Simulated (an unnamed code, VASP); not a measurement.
## CuO: VASP and the unnamed code over several settings

```
Cu O
1.0
     2.34185   -1.71130    0.00000
     2.34185    1.71130    0.00000
    -0.85003    0.00000    5.05787
Cu O
2 2
Cartesian
  0.7459 -0.8557 2.5289
  1.1709 0.8557 0.0000
  1.7043 0.2793 3.7934
  2.1293 -0.2793 1.2645
```

Single points on this cell with VASP 6.6.1 and the unnamed code. Each row is one pair of runs. Alike in all rows: spin: off; k mesh: 10 × 10 × 5; the unnamed code's potentials, cutoff: unnamed-code PAW, 420 eV.

```tsv
level	smearing	VASP's potentials, cutoff	gap on the k mesh at the Fermi level (eV), VASP	gap on the k mesh at the Fermi level (eV), the unnamed code	pressure (GPa), VASP	pressure (GPa), the unnamed code	rms of the force components (eV/Å), VASP	rms of the force components (eV/Å), the unnamed code
PBE	gaussian, width 0.017 eV	VASP PAW PBE potentials, release 64 (Cu_sv_GW, O), 820 eV	none	none	4.8	5.7	0.104	0.107
PBE	gaussian, width 0.024 eV	VASP PAW PBE potentials, release 64 (Cu_sv_GW, O), 820 eV	none	none	4.8	5.7	0.104	0.107
RPBE+D3(BJ)	fermi-dirac, width 0.05 eV	VASP PAW PBE potentials, release 64 (Cu_sv_GW, O), 820 eV	none	none	-12.7	-11.8	0.054	0.056
PBE+D3(BJ)	fermi-dirac, width 0.05 eV	VASP PAW PBE potentials, release 64 (Cu_sv_GW, O), 820 eV	none	none	0.3	1.2	0.104	0.108
LDA	fermi-dirac, width 0.05 eV	VASP PAW LDA potentials, release 64 (Cu_sv_GW, O), 820 eV	none	?	-9.9	?	0.182	?
PBE	gaussian, width 0.021 eV	VASP PAW PBE potentials, release 64 (Cu_sv_GW, O), 820 eV	none	none	4.8	5.7	0.104	0.107
revPBE	fermi-dirac, width 0.05 eV	VASP PAW PBE potentials, release 64 (Cu_sv_GW, O), 820 eV	none	none	9.0	9.8	0.084	0.086
PBE	gaussian, width 0.014 eV	VASP PAW PBE potentials, release 64 (Cu_sv_GW, O), 820 eV	none	none	4.8	5.7	0.104	0.107
```

Q: Fill in what the unnamed code gave in row 5.

A: gap on the k mesh at the Fermi level (eV): none; pressure (GPa): -9.6; rms of the force components (eV/Å): 0.193.

A gap of «none» marks a metal or a gap that the smearing closes.

Wall times: RPBE+D3(BJ) single point in the unnamed code, 1.6 s on 2 threads; PBE+D3(BJ) single point in the unnamed code, 5.8 s on 2 threads. Between them, the runs used 1 to 2 threads of various AMD EPYC, Arm Neoverse and Intel Xeon processors. The hosts were shared, so the times are rough. The unnamed code was a development build.
